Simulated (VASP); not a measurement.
# NaSr2 (P3m1) in VASP: relaxation of cell and atoms with PBE

Aim: the relaxation of cell and atoms of NaSr2 with PBE.

All numbers are computed with VASP 6.6.1; they aren't measurements. Logs are shortened: lines on timing, memory, paths and dates and some standing lists are left out, and cuts for length are marked.

### 1 The cell of the first run

Symmetry: P3m1, No. 156, trigonal system. The conventional cell has a = 4.281 Å, b = 4.281 Å, c = 6.018 Å, α = 90.00°, β = 90.00°, γ = 120.00°. Within 3.3 Å of Na (site symmetry 3m) lie 3 Sr at 2.47 Å. Within 3.3 Å of Sr (site symmetry 3m) lie 3 Na at 2.47 Å and 2 Sr at 2.75 to 3.27 Å. Within 3.6 Å of Sr (site symmetry 3m) lie 2 Sr at 2.75 to 3.27 Å.

The cell was generated, and may not be a known phase.

### 2 Relaxation of cell and atoms, PBE

File INCAR:

```
PREC = Accurate
ENCUT = 500
EDIFF = 1E-7
ISMEAR = 0
SIGMA = 0.2
LREAL = F
LASPH = T
NELM = 120
ALGO = Normal
ISIF = 3
LWAVE = F
LCHARG = F
GGA = PE
IBRION = 2
NSW = 36
EDIFFG = -0.08
GGA_COMPAT = F
NELMIN = 4
```

File KPOINTS:

```
regular mesh
0
Gamma
  5 5 3
```

File POSCAR:

```
NaSr2
1.0
    4.2805448700      0.0000000000      0.0000000000
   -2.1402724300      3.7070606000      0.0000000000
    0.0000000000      0.0000000000      6.0177112700
Na Sr
1 2
Direct
    0.6666666700      0.3333333300      0.9305941500
    0.0000000000      0.0000000000      0.9154947300
    0.0000000000      0.0000000000      0.4590921900
```

Potentials or basis: VASP PAW PBE potentials, release 64 (Na_pv, Sr_sv).

The run is started by

```bash
$ cat potpaw_PBE.64/Na_pv/POTCAR potpaw_PBE.64/Sr_sv/POTCAR > POTCAR
$ mpirun -np 1 vasp_std > vasp.out
```

OUTCAR:

```text
PREC = Accurate
   ENCUT = 500
   EDIFF = 1E-7
   ISMEAR = 0
   LREAL = F
   LASPH = T
   NELM = 120
   ISIF = 3
   GGA = PE
   IBRION = 2
   NSW = 36
   EDIFFG = -0.08
   NELMIN = 4

 ion  position               nearest neighbor table
   1  0.667  0.333  0.931-   2 2.47   2 2.47   2 2.47   3 3.76   3 3.76   3 3.76
   2  0.000  0.000  0.915-   1 2.47   1 2.47   1 2.47   3 2.75   3 3.27   3 5.09   3 5.09   3 5.09
                             3 5.09   3 5.09   3 5.09
   3  0.000  0.000  0.459-   2 2.75   2 3.27   1 3.76   1 3.76   1 3.76   2 5.09   2 5.09   2 5.09
                             2 5.09   2 5.09   2 5.09

  LATTYP: Found a hexagonal cell.
 ALAT       =     4.2805448700
 C/A-ratio  =     1.4058283356

  Lattice vectors:

 A1 = (   4.2805448700,   0.0000000000,   0.0000000000)
 A2 = (  -2.1402724300,   3.7070606000,   0.0000000000)
 A3 = (   0.0000000000,   0.0000000000,   6.0177112700)

Analysis of symmetry for initial positions (statically):
=====================================================================
 Subroutine PRICEL returns:
 Original cell was already a primitive cell.

 Routine SETGRP: Setting up the symmetry group for a
 hexagonal supercell.

 Subroutine GETGRP returns: Found  6 space group operations
 (whereof  6 operations were pure point group operations)
 out of a pool of 24 trial point group operations.

The static configuration has the point symmetry C_3v.

Analysis of symmetry for dynamics (positions and initial velocities):
=====================================================================
 Subroutine PRICEL returns:
 Original cell was already a primitive cell.

 Routine SETGRP: Setting up the symmetry group for a
 hexagonal supercell.

 Subroutine GETGRP returns: Found  6 space group operations
 (whereof  6 operations were pure point group operations)
 out of a pool of 24 trial point group operations.

The dynamic configuration has the point symmetry C_3v.

 Subroutine INISYM returns: Found  6 space group operations
 (whereof  6 operations are pure point group operations),
 and found     1 'primitive' translations

----------------------------------------------------------------------------------------

                                     Primitive cell
[... 79 lines left out ...]
   NELM   =    120;   NELMIN=  4; NELMDL= -5     # of ELM steps
   EDIFF  = 0.1E-06   stopping-criterion for ELM
   LREAL  =      F    real-space projection
   EDIFFG = -.8E-01   stopping-criterion for IOM
   NSW    =     36    number of steps for IOM
   IBRION =      2    ionic relax: 0-MD 1-quasi-New 2-CG
   NFREE  =      1    steps in history (QN), initial steepest desc. (CG)
   ISIF   =      3    stress and relaxation
   ISYM   =      2    0-nonsym 1-usesym 2-fastsym
   POTIM  = 0.5000    time-step for ionic-motion
   TEBEG  =    0.0;   TEEND  =   0.0 temperature during run
   PSTRESS=    0.0 pullay stress
   NELECT =      27.0000    total number of electrons
   NUPDOWN=      -1.0000    fix difference up-down
   EMIN   =  10.00;   EMAX   =-10.00  energy-range for DOS
   EFERMI =   0.00;   METHOD = LEGACY
   ISMEAR =     0;   SIGMA  =   0.20  broadening in eV -4-tet -1-fermi 0-gaus
   EFERMI_NEDOS =   21; number of points for ismear=-14 and -15
   IALGO  =     38    algorithm
   IMIX   =      4    mixing-type and parameters
     AMIX     =   0.40;   BMIX     =  1.00
     AMIX_MAG =   1.60;   BMIX_MAG =  1.00
  volume/ion in A,a.u.               =      31.83       214.80
  Fermi-wavevector in a.u.,A,eV,Ry     =   1.074507  2.030524 15.708825  1.154566
  Thomas-Fermi vector in A             =   2.210337
   LORBIT       =      0    0 simple, 1 ext, 2 COOP (PROOUT), +10 PAW based schemes
   GGA     = PE    functional components
   LHFCALC =     F    Hartree Fock is set to
   AEXX    =    0.0000 exact exchange contribution
   IVDW    =     0    specifies the selected vdW correction
   LEPSILON=     F    determine dielectric tensor
   LRPA    =     F    only Hartree local field effects (RPA)
 conjugate gradient relaxation of ions
 non-spin polarized calculation
 Gauss-broadening in eV      SIGMA  =   0.20
  energy-cutoff  :      500.00
  volume of cell :       95.49
 maximum number of plane-waves:      2451
 NGX is ok and might be reduce to    32

--------------------------------------- Ionic step        1  -------------------------------------------

 number of electron      27.0000002 magnetization

 Free energy of the ion-electron system (eV)
  ---------------------------------------------------
  ext. energy  EPLUGINS =         0.00000000
  ---------------------------------------------------
  free energy    TOTEN  =         0.25171728 eV

  energy without entropy =        0.30775360  energy(sigma->0) =        0.27973544

------------------------ aborting loop because EDIFF is reached ----------------------------------------

  FORCE on cell =-STRESS in cart. coord.  units (eV):
  Direction    XX          YY          ZZ          XY          YZ          ZX
  --------------------------------------------------------------------------------------
  -------------------------------------------------------------------------------------
  Total        6.8372315      6.8372315      9.4100017      0.0000000      0.0000000     -0.0000000
  in kB      114.7177922    114.7177923    157.8847550      0.0000002      0.0000000     -0.0000000
  external PRESSURE =     129.1067798 kB  Pullay stress =       0.0000000 kB
[... 92 lines left out ...]
  FREE ENERGIE OF THE ION-ELECTRON SYSTEM (eV)
  ---------------------------------------------------
  free  energy   TOTEN  =        -2.1194684220 eV

  energy  without entropy=       -2.0430892920  energy(sigma->0) =       -2.08127886

[... ionic steps 4 to 7 ...]

--------------------------------------- Ionic step        8  -------------------------------------------

 number of electron      26.9999993 magnetization

------------------------ aborting loop because EDIFF is reached ----------------------------------------
[... 69 lines left out ...]
--------------------------------------- Ionic step       10  -------------------------------------------

 number of electron      27.0000008 magnetization

 Free energy of the ion-electron system (eV)
  ---------------------------------------------------
  ext. energy  EPLUGINS =         0.00000000
  ---------------------------------------------------
  free energy    TOTEN  =        -2.38588909 eV

  energy without entropy =       -2.29239538  energy(sigma->0) =       -2.33914224

 E-fermi :   0.0251     XC(G=0):  -5.8611

 val. band max:        0.0189715532   @ k =   0.0000   0.0000   0.0000
 cond. band min:       0.0377206351   @ k =   0.2000   0.0000   0.0000
 fundamental gap:      0.0187490819
 Fermi energy:         0.0250905548

 k-point     1 :       0.0000    0.0000    0.0000
  band No.  band energies     occupation
      1     -37.7136      2.00000
      2     -37.3777      2.00000
      3     -25.1307      2.00000
      4     -25.1307      2.00000
      5     -25.0566      2.00000
      6     -19.6632      2.00000
[... 259 lines left out ...]
  FREE ENERGIE OF THE ION-ELECTRON SYSTEM (eV)
  ---------------------------------------------------
  free  energy   TOTEN  =        -2.3858890913 eV

  energy  without entropy=       -2.2923953811  energy(sigma->0) =       -2.33914224

 reached required accuracy - stopping structural energy minimisation
```

It took 3.4 min on 1 thread of Intel Xeon 8481C, shared host; peak memory 0.22 GiB.

What came out:

| Quantity | Value |
| --- | --- |
| Free energy | -2.3859 eV |
| Relaxed volume | 75.73 Å³/atom |
| Relaxed cell | a = 5.746 Å, b = 5.746 Å, c = 7.945 Å, α = 90.00°, β = 90.00°, γ = 120.00° |
| Space group after relaxing (to 0.1 Å) | P3m1 (No. 156) |
| Energy gained by relaxing | 879.2 meV/atom |
| Ionic steps | 10 |
| Pressure after relaxing | 0.0 GPa |
| Largest force after relaxing | 0.051 eV/Å |
| Band gap on the k mesh | zero (an odd number of electrons rules out a gap without spin polarisation) |

Forces on the atoms (eV/Å):
```
Na   0.000  0.000  0.051
Sr   0.000  0.000 -0.050
Sr   0.000  0.000 -0.001
```

The path:
```
step  energy change (eV)  largest force (eV/Å)  pressure (GPa)  volume (Å³)
   1              0.0000                1.7672           12.91        95.49
   2             -1.9372                0.4527            3.54       135.44
   3             -2.3712                0.1219            1.55       163.13
   4             -2.5427                0.1409           -0.18       229.21
   5             -2.5607                0.1309            0.11       212.33
   6             -2.5607                0.1270            0.16       209.37
   7             -2.6096                0.1365            0.13       213.37
   8             -2.6304                0.1392            0.14       217.96
   9             -2.6349                0.1024            0.07       221.57
  10             -2.6376                0.0508           -0.03       227.18
```

Final structure:
```
CELL_PARAMETERS angstrom
5.74627 0.00000 0.00000
-2.87314 4.97642 0.00000
0.00000 0.00000 7.94456
ATOMIC_POSITIONS crystal
Na 0.66667 0.33333 0.94080
Sr 0.00000 0.00000 0.93277
Sr 0.00000 0.00000 0.43162
```

Caveat: the volume moved by over 15 % at a fixed basis, so the end points are rough; the relaxation stopped at a loose force limit of 0.08 eV/Å, so its end isn't a converged minimum.
